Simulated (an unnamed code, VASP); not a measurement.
# Se in VASP and in the unnamed code

```
Se
1.0
     4.86816    0.00000    0.00000
     0.00000    7.90933    0.00000
     0.00000    0.00000    2.74020
Se
4
Direct
  0.67408 0.40105 0.26384
  0.82592 0.90105 0.73616
  0.32592 0.59895 0.26384
  0.17408 0.09895 0.73616
```

Alike in both runs: task single point; functional PBE; k mesh 10 × 6 × 16; occupations fermi-dirac, width 0.01 eV; no spin polarisation.

```csv
,VASP,unnamed code
version,VASP 6.6.1,unnamed code
potentials or method,"VASP PAW PBE potentials, release 64 (Se)","scalar-relativistic, plane waves, PAW"
plane-wave cutoff (eV),520,420
valence electrons in the cell,24,64
```

VASP gave:

* gap on the k mesh at the Fermi level (eV): none
* pressure (GPa): 1.8
* traceless stress, the component that is largest in VASP (GPa): -2.43
* rms of the force components (eV/Å): 0.401

Task: Estimate the unnamed code's values.

Result: gap on the k mesh at the Fermi level (eV): none; pressure (GPa): 1.6; traceless stress, the component that is largest in VASP (GPa): -2.36; rms of the force components (eV/Å): 0.378.

Atom by atom the forces differ by 0.023 eV/Å (rms over components). A gap of «none» marks a metal or a gap that the smearing closes. VASP's potentials hold 24 valence electrons a cell and the unnamed code's 64, so a difference there can come from the potentials and not from the codes.
